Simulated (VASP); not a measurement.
Here is a VASP 6.6.1 calculation.

POSCAR

```
BP
1.0
    3.2194158347      0.0000000000      0.0000000000
   -1.6097079173      2.7880958982      0.0000000000
    0.0000000000      0.0000000000     21.4000000000
B P
1 1
Direct
    0.3333333333      0.6666666667      0.6664942571
    0.6666666667      0.3333333333      0.6664973198
```

File INCAR.step1:

```
SYSTEM = BP
PREC = Accurate
ENCUT = 460
ISMEAR = 0
SIGMA = 0.04
LREAL = .False.
LASPH = .True.
NELM = 120
LDIPOL = .True.
IDIPOL = 3
DIPOL = 0.5 0.5 0.666
NBANDS = 11
GGA = PE
ALGO = Normal
EDIFF = 1E-5
LWAVE = .True.
LCHARG = .False.
GGA_COMPAT = .False.
NELMDL = -8
```

INCAR.step2

```
SYSTEM = BP
PREC = Accurate
ENCUT = 460
EDIFF = 1E-6
ISMEAR = 0
SIGMA = 0.04
LREAL = .False.
LASPH = .True.
NELM = 120
ALGO = Normal
ISIF = 2
LWAVE = .False.
LCHARG = .False.
LDIPOL = .True.
IDIPOL = 3
DIPOL = 0.5 0.5 0.666
METAGGA = R2SCAN
LMIXTAU = .True.
LUSE_VDW = .True.
IVDW_NL = 2
BPARAM = 11.95
CPARAM = 0.0093
NBANDS = 11
ISTART = 1
GGA_COMPAT = .False.
```

The input KPOINTS:

```
regular mesh
0
Gamma
  12 12 1
  0 0 0
```

Potentials or basis: VASP PAW PBE potentials, release 64 (B, P).

The run is started by

```sh
$ cat potpaw_PBE.64/B/POTCAR potpaw_PBE.64/P/POTCAR > POTCAR
$ cp INCAR.step1 INCAR
$ mpirun -np 1 vasp_std > vasp.out
$ cp INCAR.step2 INCAR
$ mpirun -np 1 vasp_std > vasp.out
```

Q: Predict the band gap on the k mesh.

A: 1.12 eV.

The VASP run behind this (2 atoms in its input) took 7.9 min (wall time) on one MPI rank of Intel Xeon 8481C. The host was shared with other jobs, which can slow a run.
